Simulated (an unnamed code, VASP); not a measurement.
## Two plane-wave programs on BN

```
B N
1.0
     2.52247    0.00000    0.00000
    -1.26124    2.18453    0.00000
     0.00000    0.00000    4.17518
B N
2 2
Direct
  0.66667 0.33333 0.99970
  0.33333 0.66667 0.49970
  0.66667 0.33333 0.62530
  0.33333 0.66667 0.12530
```

Alike in both runs: functional LDA; k mesh 9 × 9 × 6; occupations gaussian, width 0.1 eV; no spin polarisation.

The unnamed code relaxed the structure, and its values are those at the end. VASP's run is a single point on that final structure, the one shown.

|  | VASP | unnamed code |
| --- | --- | --- |
| version | VASP 6.6.1 | unnamed code |
| potentials or method | VASP PAW LDA potentials, release 64 (B, N), cutoff 600 eV | scalar-relativistic, plane waves, PAW |
| valence electrons in the cell | 16 | 16 |

```csv
,VASP,unnamed code,unnamed code less VASP
gap on the k mesh at the Fermi level (eV),4.90,4.92,+0.020
least direct gap on the mesh (eV),8.28,8.29,+0.006
pressure (GPa),0.9,0.0,-0.96
```

LDA's correlation is that of Perdew and Zunger in VASP and of Perdew and Wang (1992) in the unnamed code.

Time and hardware:

|  | unnamed code | VASP |
| --- | --- | --- |
| wall time | 4.9 s | not given |
| run on | 2 threads | 1 core |
| processor | Intel Xeon Platinum 8259CL (Skylake/Cascade Lake) | Intel Xeon Platinum 8488C (Sapphire Rapids) |
| launch command | `dft run input.yaml --threads 2 --pin off --max-ram 5120MiB --backend cpu --events-out ev --progress --plain --runs-dir out` | `mpirun -np 1 vasp_std > vasp.out` |

Each time is that of a single run on a host shared with other jobs, which can slow it. The unnamed code's time covers its whole relaxation, of 4 steps. The unnamed code was a development build.
